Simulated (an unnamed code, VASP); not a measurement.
Two plane-wave programs on BP

```
CELL_PARAMETERS angstrom
3.09127 0.00000 0.00000
-1.54564 2.67712 0.00000
0.00000 0.00000 18.20000
ATOMIC_POSITIONS crystal
B 0.00000 0.00000 0.60398
P 0.66667 0.33333 0.60365
```

Alike in both runs: task single point; functional PBE; dispersion D3(BJ); k mesh 12 × 12 × 1; occupations gaussian, width 0.04 eV; no spin polarisation.

```csv
,VASP,unnamed code
version,VASP 6.6.1,unnamed code
potentials or method,"VASP PAW PBE potentials, release 64 (B, P), cutoff 420 eV","scalar-relativistic, plane waves, PAW"
valence electrons in the cell,8,8
```

VASP gave:

| Quantity | Value |
| --- | --- |
| gap on the k mesh at the Fermi level (eV) | 0.77 |
| least direct gap on the mesh (eV) | 0.77 |
| rms of the force components (eV/Å) | 0.006 |

Estimate the unnamed code's values.

gap on the k mesh at the Fermi level (eV): 0.75; least direct gap on the mesh (eV): 0.75; rms of the force components (eV/Å): 0.006.

Atom by atom the forces differ by 0.000 eV/Å (rms over components). The unnamed code's warnings: xc potential rough in thin density.

Run times:

|  | VASP | unnamed code |
| --- | --- | --- |
| wall time | not given | 1.5 s |
| run on | 1 core | 2 threads |
| processor | Intel Xeon 8259CL | AMD EPYC 7R43 (Zen 3) |
| launch command | `mpirun -np 1 vasp_std > vasp.out` | `dft run input.yaml --threads 2 --pin off --max-ram 5120MiB --backend cpu --events-out ev --progress --plain --runs-dir out` |

Each run was timed once on a shared host, so it is rough. A time includes anything else that the run computed. The unnamed code was a development build.
